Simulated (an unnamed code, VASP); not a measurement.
**One calculation of CdS, two programs**

File INCAR:

```
SYSTEM = CdS
ALGO = Normal
EDIFF = 1E-6
ENCUT = 520
GGA = PS
ISIF = 2
ISMEAR = 0
LASPH = .True.
LCHARG = .False.
LREAL = .False.
LWAVE = .False.
NBANDS = 26
NELM = 80
PREC = Accurate
SIGMA = 0.05
```

File KPOINTS:

```
k-points
0
Gamma
  9 9 4
  0 0 0
```

Contents of POSCAR:

```
CdS
1.0
    4.1500000000      0.0000000000      0.0000000000
   -2.0750000000      3.5940054257      0.0000000000
    0.0000000000      0.0000000000      6.7370000000
Cd S
2 2
Direct
    0.3333333333      0.6666666667      0.0000000000
    0.6666666667      0.3333333333      0.5000000000
    0.3333333333      0.6666666667      0.3750000000
    0.6666666667      0.3333333333      0.8750000000
```

Input for the unnamed code:

```yaml
crystal:
  lattice:
    - [4.15, 0.0, 0.0]
    - [-2.075, 3.5940054257, 0.0]
    - [0.0, 0.0, 6.737]
  atoms:
    - { symbol: Cd, position: [0.3333333333, 0.6666666667, 0.0] }
    - { symbol: Cd, position: [0.6666666667, 0.3333333333, 0.5] }
    - { symbol: S, position: [0.3333333333, 0.6666666667, 0.375] }
    - { symbol: S, position: [0.6666666667, 0.3333333333, 0.875] }
basis:
  ecutwfc: 500
  fft_grid_basis: typed
kpoints:
  mp_grid: { grid: [9, 9, 4] }
hamiltonian:
  xc: pbesol
  pseudopotentials: { kind: paw }
scf:
  occupations: { method: gaussian, width: 0.05 }
output:
  forces: true
  stress: true
  eigenvalues: true
  bader: true
  write_density: true
  volumetric_format: npy
  elf: true
```

Alike in both runs: task single point; functional PBEsol; k mesh 9 × 9 × 4; occupations gaussian, width 0.05 eV; no spin polarisation.

```csv
,VASP,unnamed code
version,VASP 6.6.1,unnamed code
potentials or method,"VASP PAW PBE potentials, release 64 (Cd, S)","scalar-relativistic, plane waves, PAW"
plane-wave cutoff (eV),520,500
valence electrons in the cell,36,52
```

The unnamed code gave:

```
gap on the k mesh at the Fermi level (eV)                     : 1.06
pressure (GPa)                                                : -1.0
traceless stress, the component that is largest in VASP (GPa) : 0.39
rms of the force components (eV/Å)                            : 0.038
```

Problem. What did VASP give for the same quantities?

Solution. gap on the k mesh at the Fermi level (eV): 1.06; pressure (GPa): -0.6; traceless stress, the component that is largest in VASP (GPa): 0.40; rms of the force components (eV/Å): 0.039.

VASP's potentials were made for PBE, not for PBEsol. Atom by atom the forces differ by 0.001 eV/Å (rms over components). VASP's potentials hold 36 valence electrons a cell and the unnamed code's 52, so a difference there can come from the potentials and not from the codes.

How long it took:

|  | unnamed code | VASP |
| --- | --- | --- |
| wall time | 71 s | not given |
| run on | 1 thread | 1 core |
| processor | Arm Neoverse N1 | Intel Xeon 6975P-C (Granite Rapids) |
| launch command | `dft run input.yaml --threads 1 --pin off --max-ram 2560MiB --backend cpu --events-out ev --progress --plain --runs-dir out` | `mpirun -np 1 vasp_std > vasp.out` |

Each time is that of a single run on a host shared with other jobs, which can slow it. A time includes anything else that the run computed. The unnamed code was a development build. These times show the scale of the cost.
